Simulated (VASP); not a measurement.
A run of VASP 6.6.1 is set up as follows.

File INCAR:

```
SYSTEM = Lu
PREC = Accurate
ENCUT = 520
EDIFF = 1E-6
ISMEAR = -1
SIGMA = 0.1
LREAL = .False.
LASPH = .True.
NELM = 60
ALGO = Normal
ISIF = 2
LWAVE = .False.
LCHARG = .True.
GGA = RP
LELF = .True.
LVHAR = .True.
NBANDS = 32
```

Contents of KPOINTS:

```
regular mesh
0
Gamma
  17 17 9
  0 0 0
```

Contents of POSCAR:

```
Lu
1.0
    3.5080793061      0.0000000000      0.0000000000
   -1.7540396531      3.0380857976      0.0000000000
    0.0000000000      0.0000000000      5.5039039747
Lu
2
Direct
    0.3333333333      0.6666666667      0.2500000000
    0.6666666667      0.3333333333      0.7500000000
```

Potentials or basis: VASP PAW PBE potentials, release 64 (Lu).

Run with:

```bash
$ cat potpaw_PBE.64/Lu/POTCAR > POTCAR
$ mpirun -np 1 vasp_std > vasp.out
```

Q: What does it give for the band gap on the k mesh?

A: Zero (bands 25 and 26 overlap by 1.65 eV).

Q: Predict the pressure.

A: 1.9 GPa.

Stress tensor (GPa, compression positive):
```
1.94 0.00 0.00
0.00 1.94 0.00
0.00 0.00 1.83
```

Caveat: the PAW data sets were made with another functional, which shifts forces and pressure a little; spin-orbit coupling is left out, which moves the levels of the heavy elements.

The RPBE single point behind this (2 atoms in its input) took 5.3 min on one MPI rank of Intel Xeon Platinum 8259CL (Skylake/Cascade Lake). The host was shared with other jobs, which can slow a run.
